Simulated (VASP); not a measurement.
NaCl, 2 atoms in the cell. The structure is cubic, space group Fm-3m (No. 225). The conventional cell has a = 5.596 Å, b = 5.596 Å, c = 5.596 Å, α = 90.00°, β = 90.00°, γ = 90.00°. Within 3.7 Å of Na (site symmetry m-3m) lie 6 Cl at 2.80 Å. Within 3.7 Å of Cl (site symmetry m-3m) lie 6 Na at 2.80 Å.  This cell differs from its parent crystal: strained.

* Program: VASP 6.6.1
* Task: single point
* Functional: r2SCAN
* Potentials or basis: VASP PAW PBE potentials, release 64 (Na_pv, Cl)
* Cutoff: 550 eV
* k mesh: 8 × 8 × 8
* Occupations: gaussian, width 0.02 eV
* Spin: no spin polarisation
* Dipole correction: no
* Further INCAR settings: ALGO = Normal; EDIFF = 1e-06; NBANDS = 14

Potentials or basis: VASP PAW PBE potentials, release 64 (Na_pv, Cl).

Run with:

```console
$ cat potpaw_PBE.64/Na_pv/POTCAR potpaw_PBE.64/Cl/POTCAR > POTCAR
$ cp INCAR.step1 INCAR
$ mpirun -np 1 vasp_std > vasp.out
$ cp INCAR.step2 INCAR
$ mpirun -np 1 vasp_std > vasp.out
```

Hardware: 1 thread of Intel(R) Xeon(R) Platinum 8375C CPU @ 2.90GHz (Ice Lake), with other jobs on the host.

Estimate the wall time of this run.

It took 63 s on 1 thread of Intel(R) Xeon(R) Platinum 8375C CPU @ 2.90GHz (Ice Lake), on a shared host, peak memory 0.17 GiB. Counts: k points 29.
